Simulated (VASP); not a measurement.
Here is a VASP 6.6.1 calculation.

INCAR

```
SYSTEM = NaNb
PREC = Accurate
ENCUT = 500
EDIFF = 1E-6
ISMEAR = 0
SIGMA = 0.1
LREAL = .False.
LASPH = .True.
NELM = 120
ALGO = Normal
ISIF = 2
LWAVE = .False.
LCHARG = .False.
GGA = PE
NBANDS = 17
GGA_COMPAT = .False.
```

The input KPOINTS:

```
Automatic mesh
0
Gamma
  4 4 4
  0 0 0
```

The input POSCAR:

```
NaNb
1.0
    3.7907464000      0.0000000000      0.0000000000
    0.0000000000      3.7907464000      0.0000000000
    0.0000000000      0.0000000000      3.7907464000
Na Nb
1 1
Direct
    0.0000000000      0.0000000000      0.0000000000
    0.5000000000      0.5000000000      0.5000000000
```

Potentials or basis: VASP PAW PBE potentials, release 64 (Na_pv, Nb_sv).

The run is started by

```console
$ cat potpaw_PBE.64/Na_pv/POTCAR potpaw_PBE.64/Nb_sv/POTCAR > POTCAR
$ mpirun -np 1 vasp_std > vasp.out
```

Q: What does it give for the band gap on the k mesh?

A: Zero (bands 10 and 11 overlap by 0.46 eV).

Q: Estimate the pressure.

A: -9.2 GPa.

Caveat: the k points lie up to 0.41 Å⁻¹ apart.

Time and hardware: the PBE single point behind this (2 atoms in its input) took 16 s on one MPI rank of Intel Xeon 8481C. The host was shared with other jobs.
